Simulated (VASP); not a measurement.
# GaSb (Cm) in VASP: single point with LDA

Aim: the single point of GaSb with LDA.

All numbers are computed with VASP 6.6.1; they aren't measurements. Logs are shortened: lines on timing, memory, paths and dates and some standing lists are left out, and cuts for length are marked.

### Step 1. The cell of the first run

Symmetry: Cm, No. 8, monoclinic system. Conventional cell: a = 7.493 Å, b = 4.326 Å, c = 4.326 Å, α = 90.00°, β = 125.26°, γ = 90.00°. Ga (site symmetry m) has 4 Sb at 2.54 to 2.76 Å within 3.4 Å. Within 3.4 Å of Sb (site symmetry m) lie 4 Ga at 2.54 to 2.76 Å.

### Step 2. Single point, LDA

INCAR reads:

```
PREC = Accurate
ENCUT = 500
EDIFF = 1E-6
ISMEAR = 0
SIGMA = 0.01
LREAL = F
LASPH = T
NELM = 120
ALGO = Normal
ISIF = 2
LWAVE = F
LCHARG = F
NBANDS = 16
GGA_COMPAT = F
```

KPOINTS reads:

```
regular mesh
0
Gamma
  4 4 4
```

POSCAR reads:

```
GaSb
1.0
    0.0000000000      3.0590000000      3.0590000000
    3.0590000000      0.0000000000      3.0590000000
    3.0590000000      3.0590000000      0.0000000000
Ga Sb
1 1
Direct
    0.0000000000      0.0000000000      0.0300000000
    0.2500000000      0.2500000000      0.2500000000
```

Potentials or basis: VASP PAW LDA potentials, release 64 (Ga_d, Sb).

On the command line:

```console
cat potpaw_LDA.64/Ga_d/POTCAR potpaw_LDA.64/Sb/POTCAR > POTCAR
mpirun -np 1 vasp_std > vasp.out
```

OUTCAR:

```text
PREC = Accurate
   ENCUT = 500
   EDIFF = 1E-6
   ISMEAR = 0
   LREAL = F
   LASPH = T
   NELM = 120
   ISIF = 2

 ion  position               nearest neighbor table
   1  0.000  0.000  0.030-   2 2.54   2 2.65   2 2.65   2 2.76
   2  0.250  0.250  0.250-   1 2.54   1 2.65   1 2.65   1 2.76

  LATTYP: Found a face centered cubic cell.
 ALAT       =     6.1180000000

  Lattice vectors:

 A1 = (   0.0000000000,   3.0590000000,   3.0590000000)
 A2 = (   3.0590000000,   0.0000000000,   3.0590000000)
 A3 = (   3.0590000000,   3.0590000000,   0.0000000000)

Analysis of symmetry for initial positions (statically):
=====================================================================
 Subroutine PRICEL returns:
 Original cell was already a primitive cell.

 Routine SETGRP: Setting up the symmetry group for a
 face centered cubic supercell.

 Subroutine GETGRP returns: Found  2 space group operations
 (whereof  2 operations were pure point group operations)
 out of a pool of 48 trial point group operations.

The static configuration has the point symmetry C_1h.

Analysis of symmetry for dynamics (positions and initial velocities):
=====================================================================
 Subroutine PRICEL returns:
 Original cell was already a primitive cell.

 Routine SETGRP: Setting up the symmetry group for a
 face centered cubic supercell.

 Subroutine GETGRP returns: Found  2 space group operations
 (whereof  2 operations were pure point group operations)
 out of a pool of 48 trial point group operations.

The dynamic configuration has the point symmetry C_1h.

 Subroutine INISYM returns: Found  2 space group operations
 (whereof  2 operations are pure point group operations),
 and found     1 'primitive' translations

----------------------------------------------------------------------------------------

                                     Primitive cell

  volume of cell :      57.2491

  direct lattice vectors                    reciprocal lattice vectors
     0.000000000  3.059000000  3.059000000    -0.163452109  0.163452109  0.163452109
     3.059000000  0.000000000  3.059000000     0.163452109 -0.163452109  0.163452109
     3.059000000  3.059000000  0.000000000     0.163452109  0.163452109 -0.163452109

  length of vectors
     4.326079287  4.326079287  4.326079287     0.283107357  0.283107357  0.283107357

  position of ions in fractional coordinates (direct lattice)
     0.000000000  0.000000000  0.030000000
     0.250000000  0.250000000  0.250000000

  ion indices of the primitive-cell ions
   primitive index   ion index
                 1           1
                 2           2

----------------------------------------------------------------------------------------

 KPOINTS: regular mesh

Automatic generation of k-mesh.
 Grid dimensions read from file:
 generate k-points for:    4    4    4

 Generating k-lattice:

  Cartesian coordinates                     Fractional coordinates (reciprocal lattice)
    -0.040863027  0.040863027  0.040863027     0.250000000  0.000000000  0.000000000
     0.040863027 -0.040863027  0.040863027     0.000000000  0.250000000  0.000000000
     0.040863027  0.040863027 -0.040863027     0.000000000  0.000000000  0.250000000

  Length of vectors
     0.070776839  0.070776839  0.070776839

  Shift w.r.t. Gamma in fractional coordinates (k-lattice)
     0.000000000  0.000000000  0.000000000

 Subroutine IBZKPT returns following result:
 ===========================================

 Found     24 irreducible k-points:

 Following reciprocal coordinates:
            Coordinates               Weight
  0.000000  0.000000  0.000000      1.000000
  0.250000  0.000000  0.000000      4.000000
  0.000000  0.000000  0.250000      2.000000
  0.250000  0.250000  0.250000      2.000000
  0.500000  0.000000  0.000000      2.000000
  0.000000  0.000000  0.500000      1.000000
[... 16 lines left out ...]
 -0.250000  0.500000  0.250000      4.000000
  0.250000 -0.250000  0.500000      2.000000
   k-points           NKPTS =     24   k-points in BZ     NKDIM =     24   number of bands    NBANDS=     16
   number of dos      NEDOS =    301   number of ions     NIONS =      2
   total plane-waves  NPLWV =  32768
   dimension x,y,z NGX =    32 NGY =   32 NGZ =   32
   dimension x,y,z NGXF=    64 NGYF=   64 NGZF=   64
   ions per type =               1   1
   NGX,Y,Z   is equivalent  to a cutoff of  12.30, 12.30, 12.30 a.u.
   NGXF,Y,Z  is equivalent  to a cutoff of  24.59, 24.59, 24.59 a.u.
 SYSTEM =  unknown system
   PREC   = accura    normal or accurate (medium, high low for compatibility)
   ISTART =      0    job   : 0-new  1-cont  2-samecut
   ICHARG =      2    charge: 1-file 2-atom 10-const
   ISPIN  =      1    spin polarized calculation?
   LNONCOLLINEAR =      F non collinear calculations
   LSORBIT =      F    spin-orbit coupling
   LASPH  =      T    aspherical Exc in radial PAW
   ENCUT  =  500.0 eV  36.75 Ry    6.06 a.u.   7.89  7.89  7.89*2*pi/ulx,y,z
   NELM   =    120;   NELMIN=  2; NELMDL= -5     # of ELM steps
   EDIFF  = 0.1E-05   stopping-criterion for ELM
   LREAL  =      F    real-space projection
   EDIFFG = 0.1E-04   stopping-criterion for IOM
   NSW    =      0    number of steps for IOM
   IBRION =     -1    ionic relax: 0-MD 1-quasi-New 2-CG
   NFREE  =      0    steps in history (QN), initial steepest desc. (CG)
   ISIF   =      2    stress and relaxation
   ISYM   =      2    0-nonsym 1-usesym 2-fastsym
   POTIM  = 0.5000    time-step for ionic-motion
   TEBEG  =    0.0;   TEEND  =   0.0 temperature during run
   PSTRESS=    0.0 pullay stress
   NELECT =      18.0000    total number of electrons
   NUPDOWN=      -1.0000    fix difference up-down
   EMIN   =  10.00;   EMAX   =-10.00  energy-range for DOS
   EFERMI =   0.00;   METHOD = LEGACY
   ISMEAR =     0;   SIGMA  =   0.01  broadening in eV -4-tet -1-fermi 0-gaus
   EFERMI_NEDOS =   21; number of points for ismear=-14 and -15
   IALGO  =     38    algorithm
   IMIX   =      4    mixing-type and parameters
     AMIX     =   0.40;   BMIX     =  1.00
     AMIX_MAG =   1.60;   BMIX_MAG =  1.00
  volume/ion in A,a.u.               =      28.62       193.17
  Fermi-wavevector in a.u.,A,eV,Ry     =   1.113208  2.103657 16.860766  1.239231
  Thomas-Fermi vector in A             =   2.249790
   LORBIT       =      0    0 simple, 1 ext, 2 COOP (PROOUT), +10 PAW based schemes
   GGA     = CA    functional components
   LHFCALC =     F    Hartree Fock is set to
   AEXX    =    0.0000 exact exchange contribution
   IVDW    =     0    specifies the selected vdW correction
   LEPSILON=     F    determine dielectric tensor
   LRPA    =     F    only Hartree local field effects (RPA)
 non-spin polarized calculation
 Gauss-broadening in eV      SIGMA  =   0.01
  energy-cutoff  :      500.00
  volume of cell :       57.25
 maximum number of plane-waves:      1475
   NGX = 15   NGY = 15   NGZ = 15

 number of electron      17.9999987 magnetization

 Free energy of the ion-electron system (eV)
  ---------------------------------------------------
  ext. energy  EPLUGINS =         0.00000000
  ---------------------------------------------------
  free energy    TOTEN  =        -8.40339246 eV

  energy without entropy =       -8.40336259  energy(sigma->0) =       -8.40337752

 E-fermi :   4.7540     XC(G=0):  -9.3813

 val. band max:        4.7407101934   @ k =   0.0000   0.0000   0.0000
 cond. band min:       4.7673602797   @ k =   0.0000   0.0000   0.5000
 fundamental gap:      0.0266500863
 Fermi energy:         4.7540352366

 k-point     1 :       0.0000    0.0000    0.0000
  band No.  band energies     occupation
      1     -10.4850      2.00000
      2     -10.4682      2.00000
      3     -10.4652      2.00000
      4     -10.4220      2.00000
      5     -10.4219      2.00000
      6      -6.8093      2.00000
[... 8 lines left out ...]
     15      13.2596      0.00000
     16      13.2686      0.00000

 k-point     2 :       0.2500    0.0000    0.0000
  band No.  band energies     occupation
      1     -10.4899      2.00000
      2     -10.4691      2.00000
      3     -10.4607      2.00000
      4     -10.4227      2.00000
      5     -10.4216      2.00000
      6      -6.1971      2.00000
[... 8 lines left out ...]
     15      12.1603      0.00000
     16      12.3174      0.00000

 k-point     3 :       0.0000    0.0000    0.2500
  band No.  band energies     occupation
      1     -10.4893      2.00000
      2     -10.4694      2.00000
      3     -10.4643      2.00000
      4     -10.4225      2.00000
      5     -10.4216      2.00000
      6      -6.2242      2.00000
[... 8 lines left out ...]
     15      12.3124      0.00000
     16      12.4001      0.00000

 k-point     4 :       0.2500    0.2500    0.2500
  band No.  band energies     occupation
      1     -10.4962      2.00000
      2     -10.4603      2.00000
      3     -10.4580      2.00000
      4     -10.4232      2.00000
      5     -10.4230      2.00000
      6      -6.1678      2.00000
[... 8 lines left out ...]
     15      12.0535      0.00000
     16      12.1607      0.00000

 k-point     5 :       0.5000    0.0000    0.0000
  band No.  band energies     occupation
      1     -10.5006      2.00000
      2     -10.4646      2.00000
      3     -10.4576      2.00000
      4     -10.4224      2.00000
      5     -10.4201      2.00000
      6      -5.1947      2.00000
[... 8 lines left out ...]
     15      14.3177      0.00000
     16      14.6429      0.00000

 k-point     6 :       0.0000    0.0000    0.5000
  band No.  band energies     occupation
      1     -10.5005      2.00000
      2     -10.4669      2.00000
      3     -10.4614      2.00000
      4     -10.4223      2.00000
      5     -10.4202      2.00000
      6      -5.3148      2.00000
[... 8 lines left out ...]
     15      14.5371      0.00000
     16      14.7178      0.00000

 k-point     7 :       0.5000    0.5000    0.5000
  band No.  band energies     occupation
      1     -10.5072      2.00000
      2     -10.4534      2.00000
      3     -10.4521      2.00000
      4     -10.4234      2.00000
      5     -10.4229      2.00000
      6      -5.0464      2.00000
[... 8 lines left out ...]
     15      14.2351      0.00000
     16      14.4911      0.00000

 k-point     8 :       0.2500    0.2500    0.0000
  band No.  band energies     occupation
      1     -10.4983      2.00000
      2     -10.4614      2.00000
      3     -10.4559      2.00000
      4     -10.4273      2.00000
      5     -10.4200      2.00000
      6      -5.9775      2.00000
[... 8 lines left out ...]
     15      13.6168      0.00000
     16      14.0477      0.00000

 k-point     9 :       0.0000    0.2500    0.2500
  band No.  band energies     occupation
      1     -10.4995      2.00000
      2     -10.4637      2.00000
      3     -10.4536      2.00000
      4     -10.4272      2.00000
      5     -10.4199      2.00000
      6      -5.9790      2.00000
[... 8 lines left out ...]
     15      13.6228      0.00000
     16      14.0430      0.00000
[... 172 lines left out ...]
 k-point    19 :       0.2500    0.2500    0.5000
  band No.  band energies     occupation
      1     -10.5042      2.00000
      2     -10.4572      2.00000
      3     -10.4554      2.00000
      4     -10.4240      2.00000
      5     -10.4235      2.00000
      6      -5.3108      2.00000
[... 8 lines left out ...]
     15      13.1850      0.00000
     16      15.1060      0.00000

 k-point    20 :      -0.2500    0.5000   -0.2500
  band No.  band energies     occupation
      1     -10.5043      2.00000
      2     -10.4568      2.00000
      3     -10.4526      2.00000
      4     -10.4241      2.00000
      5     -10.4235      2.00000
      6      -5.2544      2.00000
[... 8 lines left out ...]
     15      13.0869      0.00000
     16      15.2034      0.00000

 k-point    21 :       0.5000    0.5000    0.0000
  band No.  band energies     occupation
      1     -10.5165      2.00000
      2     -10.4499      2.00000
      3     -10.4430      2.00000
      4     -10.4340      2.00000
      5     -10.4181      2.00000
      6      -4.3600      2.00000
[... 8 lines left out ...]
     15      15.2062      0.00000
     16      15.8162      0.00000

 k-point    22 :       0.0000    0.5000    0.5000
  band No.  band energies     occupation
      1     -10.5184      2.00000
      2     -10.4521      2.00000
      3     -10.4413      2.00000
      4     -10.4336      2.00000
      5     -10.4179      2.00000
      6      -4.3782      2.00000
[... 8 lines left out ...]
     15      15.3574      0.00000
     16      15.8069      0.00000

 k-point    23 :      -0.2500    0.5000    0.2500
  band No.  band energies     occupation
      1     -10.5113      2.00000
      2     -10.4554      2.00000
      3     -10.4469      2.00000
      4     -10.4279      2.00000
      5     -10.4217      2.00000
      6      -4.3251      2.00000
[... 8 lines left out ...]
     15      14.6475      0.00000
     16      15.9092      0.00000

 k-point    24 :       0.2500   -0.2500    0.5000
  band No.  band energies     occupation
      1     -10.5121      2.00000
      2     -10.4568      2.00000
      3     -10.4458      2.00000
      4     -10.4280      2.00000
      5     -10.4215      2.00000
      6      -4.3344      2.00000
[... 8 lines left out ...]
     15      14.7190      0.00000
     16      15.8511      0.00000

------------------------ aborting loop because EDIFF is reached ----------------------------------------

  FORCE on cell =-STRESS in cart. coord.  units (eV):
  Direction    XX          YY          ZZ          XY          YZ          ZX
  --------------------------------------------------------------------------------------
  -------------------------------------------------------------------------------------
  Total       -0.1919128     -0.1919128     -0.1667210      0.1481969      0.6096981      0.6096981
  in kB       -5.3708884     -5.3708884     -4.6658676      4.1474520     17.0630643     17.0630641
  external PRESSURE =      -5.1358815 kB  Pullay stress =       0.0000000 kB

 VOLUME and BASIS-vectors are now :
 -----------------------------------------------------------------------------
  energy-cutoff  :      500.00
  volume of cell :       57.25
      direct lattice vectors                 reciprocal lattice vectors
     0.000000000  3.059000000  3.059000000    -0.163452109  0.163452109  0.163452109
     3.059000000  0.000000000  3.059000000     0.163452109 -0.163452109  0.163452109
     3.059000000  3.059000000  0.000000000     0.163452109  0.163452109 -0.163452109

 POSITION                                       TOTAL-FORCE (eV/Angst)
 -----------------------------------------------------------------------------------
      0.09177      0.09177      0.00000        -0.683105     -0.683105     -0.217586
      1.52950      1.52950      1.52950         0.683105      0.683105      0.217586
 -----------------------------------------------------------------------------------
    total drift:                               -0.000268     -0.000268     -0.000003

  FREE ENERGIE OF THE ION-ELECTRON SYSTEM (eV)
  ---------------------------------------------------
  free  energy   TOTEN  =        -8.4033924560 eV

  energy  without entropy=       -8.4033625914  energy(sigma->0) =       -8.40337752
```

Wall time 8 s (1 thread of Intel Xeon Platinum 8559C (Emerald Rapids), shared host); peak memory 0.16 GiB.

Results:

* Free energy: -8.4034 eV
* Pressure: -0.5 GPa
* Largest force: 0.990 eV/Å
* Band gap on the k mesh: 0.03 eV, indirect (least direct gap 0.34 eV)

Forces in eV/Å, atoms in the order of the input:
```
Ga  -0.683 -0.683 -0.218
Sb   0.683  0.683  0.218
```

Caveat: the k points lie up to 0.44 Å⁻¹ apart; spin-orbit coupling is left out, which moves the levels of the heavy elements.
